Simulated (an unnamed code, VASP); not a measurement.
# TiSi6Mo: VASP beside the unnamed code

```xyz
8
Lattice="0.0002 3.4401 0.0003 3.9051 0.0000 0.0184 -0.0403 -1.7208 -8.7288" Properties=species:S:1:pos:R:3 pbc="T T T"
Ti   -0.0020   -0.0001   -1.3491
Si    0.1404    1.7199   -3.2908
Si   -0.0822    1.7193   -5.6691
Si    1.6817   -0.0007   -5.4636
Si    2.0107    0.0000   -3.1443
Si    3.8876   -0.0008   -7.9074
Si    1.9552    1.7199   -0.7207
Mo    1.9638    1.7194   -7.3134
```

Change from the starting cell: cell x1, atoms moved at random (sigma 0.05 Å) and cell strained at random (1.5 %), then relaxed without symmetry.

Alike in both runs: functional PBE; k mesh 6 × 6 × 6; occupations gaussian, width 0.2 eV; no spin polarisation.

The unnamed code relaxed the structure, and its values are those at the end. VASP's run is a single point on that final structure, the one shown.

|  | VASP | unnamed code |
| --- | --- | --- |
| version | VASP 6.6.1 | unnamed code |
| potentials or method | VASP PAW PBE potentials, release 64 (Ti_sv, Si, Mo_sv) | scalar-relativistic, plane waves, PAW |
| plane-wave cutoff (eV) | 520 | 420 |
| valence electrons in the cell | 50 | 50 |

```csv
,VASP,unnamed code,unnamed code less VASP
gap on the k mesh at the Fermi level (eV),none,none,-
pressure (GPa),0.0,0.0,+0.01
rms of the force components (eV/Å),0.008,0.004,-0.0034
```

A gap of «none» marks a metal or a gap that the smearing closes. With one functional, cell and mesh, what is left measures potentials, basis and numerics.

Cost of the runs:

- unnamed code: 6.4 min of wall time on 1 thread of an Intel Xeon at 2.7 GHz, started by `dft run input.yaml --threads 1 --pin off --max-ram 2560MiB --backend cpu --events-out ev --progress --plain --runs-dir out`.

Each run was timed once on a shared host, so it is rough. The unnamed code's time covers its whole relaxation, of 11 steps. The unnamed code was a development build.
